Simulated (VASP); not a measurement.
Input of a VASP 6.6.1 run:

File INCAR:

```
PREC     = Accurate       # precision mode
ENCUT    = 600            # plane-wave cutoff, eV
EDIFF    = 1E-7           # SCF threshold, eV
ISMEAR   = 0              # smearing method
SIGMA    = 0.1            # smearing width, eV
LREAL    = F              # projectors in reciprocal space
LASPH    = T              # aspherical terms in the spheres
NELM     = 80             # most SCF steps
ALGO     = Normal         # electronic algorithm
ISIF     = 3              # what is computed and relaxed
LWAVE    = F              # write WAVECAR
LCHARG   = F              # write CHGCAR
GGA      = PE             # functional
IBRION   = 2              # ionic algorithm
NSW      = 90             # ionic steps
EDIFFG   = -0.04          # ionic threshold
```

File KPOINTS:

```
Automatic mesh
0
Gamma
  6 6 6
```

Contents of POSCAR:

```
ZrF
1.0
    0.0000000000      2.3287865100      2.3287865100
    2.3287865100      0.0000000000      2.3287865100
    2.3287865100      2.3287865100      0.0000000000
Zr F
1 1
Direct
    0.5000000000      0.5000000000      0.5000000000
    0.0000000000      0.0000000000      0.0000000000
```

Potentials or basis: VASP PAW PBE potentials, release 64 (Zr_sv, F).

Command:

```bash
$ cat potpaw_PBE.64/Zr_sv/POTCAR potpaw_PBE.64/F/POTCAR > POTCAR
$ mpirun -np 1 vasp_std > vasp.out
```

Question: What does it give for the band gap on the k mesh?

Answer: Zero (an odd number of electrons rules out a gap without spin polarisation).

Question: Predict the relaxed cell.

Answer: a = 3.478 Å, b = 3.478 Å, c = 3.478 Å, α = 60.00°, β = 60.00°, γ = 60.00°.

Question: What does it give for the space group after relaxing (to 0.1 Å)?

Answer: Fm-3m (No. 225).

Question: What does it give for the relaxed volume?

Answer: 14.87 Å³/atom.

Step by step:
```tsv
step	energy change (eV)	largest force (eV/Å)	pressure (GPa)	volume (Å³)
1	0.0000	0.0000	23.91	25.26
2	-0.2049	0.0000	-8.31	32.80
3	-0.2922	0.0000	-0.03	29.74
```

Caveat: the k points lie up to 0.37 Å⁻¹ apart in the final cell, too coarse for converged energies and pressures of a metal; the volume moved by over 15 % at a fixed basis, so the end points are rough; an odd number of electrons without spin polarisation forces a metal; a magnetic or distorted state may lie lower.

Timing: the PBE cell relaxation behind this (2 atoms in its input) took 17 s of wall time on one MPI rank of Intel Xeon 8481C. The host was shared with other jobs.
